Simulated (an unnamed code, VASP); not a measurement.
One calculation of Be3PdCl3, two programs

Contents of INCAR:

```
  PREC = Accurate
  ENCUT = 600
  EDIFF = 1E-6
  ISMEAR = 0
  SIGMA = 0.1
  LREAL = F
  LASPH = T
  NELM = 120
  ALGO = Normal
  ISIF = 2
  LWAVE = F
  LCHARG = T
  GGA = PE
  LELF = T
  LVHAR = T
  NBANDS = 28
  GGA_COMPAT = F
```

Contents of KPOINTS:

```
Automatic mesh
0
Gamma
  4 4 4
```

File POSCAR:

```
Be3PdCl3
1.0
    4.9469794673      0.0000000000      0.0000000000
    0.0000000000      4.9469794673      0.0000000000
    0.0000000000      0.0000000000      4.9469794673
Be Pd Cl
3 1 3
Direct
    0.5000000000      0.0000000000      0.0000000000
    0.0000000000      0.5000000000      0.0000000000
    0.0000000000      0.0000000000      0.5000000000
    0.0000000000      0.0000000000      0.0000000000
    0.0000000000      0.5000000000      0.5000000000
    0.5000000000      0.0000000000      0.5000000000
    0.5000000000      0.5000000000      0.0000000000
```

Input for the unnamed code:

```yaml
crystal:
  lattice:
    - [4.9469794673, 0.0, 0.0]
    - [0.0, 4.9469794673, 0.0]
    - [0.0, 0.0, 4.9469794673]
  atoms:
    - { symbol: Be, position: [0.5, 0.0, 0.0] }
    - { symbol: Be, position: [0.0, 0.5, 0.0] }
    - { symbol: Be, position: [0.0, 0.0, 0.5] }
    - { symbol: Pd, position: [0.0, 0.0, 0.0] }
    - { symbol: Cl, position: [0.0, 0.5, 0.5] }
    - { symbol: Cl, position: [0.5, 0.0, 0.5] }
    - { symbol: Cl, position: [0.5, 0.5, 0.0] }
basis:
  ecutwfc: 420
kpoints:
  mp_grid: { grid: [4, 4, 4] }
hamiltonian:
  xc: pbe
scf:
  occupations: { method: gaussian, width: 0.1 }
  lower_state_search: "off"
output:
  forces: true
  stress: true
  eigenvalues: true
```

Alike in both runs: task single point; functional PBE; k mesh 4 × 4 × 4; occupations gaussian, width 0.1 eV; no spin polarisation.

```csv
,VASP,unnamed code
version,VASP 6.6.1,unnamed code
potentials or method,"VASP PAW PBE potentials, release 64 (Be, Pd, Cl), cutoff 600 eV","scalar-relativistic, plane waves, PAW"
valence electrons in the cell,37,45
```

|  | VASP | unnamed code | unnamed code less VASP |
| --- | --- | --- | --- |
| gap on the k mesh at the Fermi level (eV) | none | none | - |
| pressure (GPa) | -6.4 | -6.3 | +0.01 |

A gap of «none» marks a metal or a gap that the smearing closes. With one functional, cell and mesh, what is left measures potentials, basis and numerics. VASP's potentials hold 37 valence electrons a cell and the unnamed code's 45, so a difference there can come from the potentials and not from the codes.

Time and hardware:

- unnamed code: 1.7 s of wall time on 1 thread of an Intel Xeon Platinum 8488C (Sapphire Rapids), started by `dft run input.yaml --threads 1 --pin off --max-ram 2560MiB --backend cpu --events-out ev --progress --plain --runs-dir out`.

Each run was timed once on a host shared with other jobs, which can slow it. A run may also have computed things that aren't shown. The unnamed code was a development build.
